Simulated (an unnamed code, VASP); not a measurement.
# Y: VASP beside the unnamed code

Contents of POSCAR:

```
Y
1.0
    3.6995507901      0.0000000000      0.0000000000
   -1.8497753950      3.2039049668      0.0000000000
    0.0000000000      0.0000000000      5.8230323575
Y
2
Direct
    0.3333333333      0.6666666667      0.2500000000
    0.6666666667      0.3333333333      0.7500000000
```

The input INCAR.step1:

```
SYSTEM = Y
ALGO = Normal ; EDIFF = 1E-4
ENCUT = 520 ; GGA = PE
ISMEAR = -1 ; LASPH = .True.
LCHARG = .False. ; LDAU = .True.
LDAUJ = 0 ; LDAUL = 2
LDAUTYPE = 2 ; LDAUU = 3
LMAXMIX = 4 ; LREAL = .False.
LWAVE = .True. ; NBANDS = 18
NELM = 150 ; PREC = Accurate
SIGMA = 0.08
```

The input INCAR.step2:

```
SYSTEM = Y
ALGO = Normal ; EDIFF = 1E-8
ENCUT = 520 ; ISIF = 2
ISMEAR = -1 ; ISTART = 1
LASPH = .True. ; LCHARG = .False.
LDAU = .True. ; LDAUJ = 0
LDAUL = 2 ; LDAUPRINT = 1
LDAUTYPE = 2 ; LDAUU = 3
LEFG = .True. ; LMAXMIX = 4
LMIXTAU = .True. ; LREAL = .False.
LWAVE = .False. ; METAGGA = R2SCAN
NBANDS = 18 ; NELM = 150
PREC = Accurate ; SIGMA = 0.08
```

KPOINTS

```
k-points
0
Gamma
  12 12 7
  0 0 0
```

Input for the unnamed code:

```yaml
crystal:
  lattice:
    - [3.6995507901, 0.0, 0.0]
    - [-1.849775395, 3.2039049668, 0.0]
    - [0.0, 0.0, 5.8230323575]
  atoms:
    - { symbol: "Y", position: [0.3333333333, 0.6666666667, 0.25] }
    - { symbol: "Y", position: [0.6666666667, 0.3333333333, 0.75] }
kpoints:
  mp_grid: { grid: [12, 12, 7] }
scf:
  occupations: { method: fermi_dirac, width: 0.08 }
hamiltonian:
  xc: r2scan
  pseudopotentials: { kind: paw }
  hubbard: { sites: [{ species: "Y", l: d, u_eff: 3.0 }], double_counting: fll }
output:
  forces: true
  stress: true
  eigenvalues: true
  efg: { contact_densities: true }
  write_density: true
  write_potential: true
  elf: true
  volumetric_format: npy
```

Alike in both runs: task electric field gradients; functional r2SCAN; k mesh 12 × 12 × 7; occupations fermi-dirac, width 0.08 eV; no spin polarisation; Hubbard terms Y d U = 3.0 eV.

```csv
,VASP,unnamed code
version,VASP 6.6.1,unnamed code
potentials or method,"VASP PAW PBE potentials, release 64 (Y_sv)","PAW with the unnamed code's default frozen-core files, scalar-relativistic"
plane-wave cutoff (eV),520,500
valence electrons in the cell,22,22
```

VASP gave:

```
gap on the k mesh at the Fermi level (eV)                     : none
pressure (GPa)                                                : 4.2
traceless stress, the component that is largest in VASP (GPa) : 0.31
```

Problem. Which values does the unnamed code return?

Solution. gap on the k mesh at the Fermi level (eV): none; pressure (GPa): 3.5; traceless stress, the component that is largest in VASP (GPa): 0.18.

VASP's potentials were made for PBE, not for r2SCAN. The programs project onto different local orbitals, so the same U acts differently, and such runs can settle in different states. A gap of «none» marks a metal or a gap that the smearing closes. The unnamed code's warnings: filled band counts differ across k points.

Time and hardware:

|  | VASP | unnamed code |
| --- | --- | --- |
| wall time | not given | 9.4 s |
| run on | 1 core | 1 thread |
| processor | Intel Xeon Platinum 8259CL (Skylake/Cascade Lake) | Intel Xeon Platinum 8488C (Sapphire Rapids) |
| launch command | `mpirun -np 1 vasp_std > vasp.out` | `dft run input.yaml --threads 1 --pin off --max-ram 2048MiB --backend cpu --events-out ev --progress --plain --runs-dir out` |

Each time is that of a single run on a host shared with other jobs, which can slow it. A time includes anything else that the run computed. The unnamed code was a development build.
